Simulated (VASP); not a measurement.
The system is CrPbO3.

```
Cr Pb O
1.0
     3.91706    0.00000    0.00000
     0.00000    3.91706    0.00000
     0.00000    0.00000    3.91706
Cr Pb O
1 1 3
Direct
  0.00000 0.00000 0.00000
  0.50000 0.50000 0.50000
  0.00000 0.00000 0.50000
  0.00000 0.50000 0.00000
  0.50000 0.00000 0.00000
```

Base run:

* Program: VASP 6.6.1
* Functional: LDA
* Potentials or basis: VASP PAW LDA potentials, release 64 (Cr_pv, Pb_d, O)
* Cutoff: 600 eV
* k mesh: 7 × 7 × 7
* Occupations: fermi-dirac, width 0.1 eV
* Spin: collinear spin, ferromagnetic start
* Starting moments: [3.9, 0.0, 0.0, 0.0, 0.0] μB
* Hubbard terms: Cr d U = 3.0 eV

Its results: band gap on the k mesh zero (filled and empty bands overlap); pressure -13.9 GPa; net moment 2.00 μB per cell; site moments Cr +2.31; Pb -0.04; O -0.11 μB.

**Question.** The run is repeated on the same cell with these changes: hubbard terms from Cr d U = 3.0 eV to Cr d U = 5.0 eV. What comes out?

**Answer.** Band gap on the k mesh zero (filled and empty bands overlap); pressure -10.8 GPa; net moment 2.03 μB per cell; site moments Cr +2.58; Pb -0.06; O -0.17 μB.

Caveats: the cell stands under tension; spin-orbit coupling is left out, which moves the levels of the heavy elements; a cell with one magnetic atom can't hold antiferromagnetic order, which such compounds often take.

Timing: of two timed runs behind this (LDA+U single point; inputs of 5 atoms), the shorter took 70 s of wall time and the longer 73 s, on one MPI rank of Intel Xeon Platinum 8488C (Sapphire Rapids). Launch command: `mpirun -np 1 vasp_std > vasp.out`. The hosts were shared with other jobs, which can slow a run.
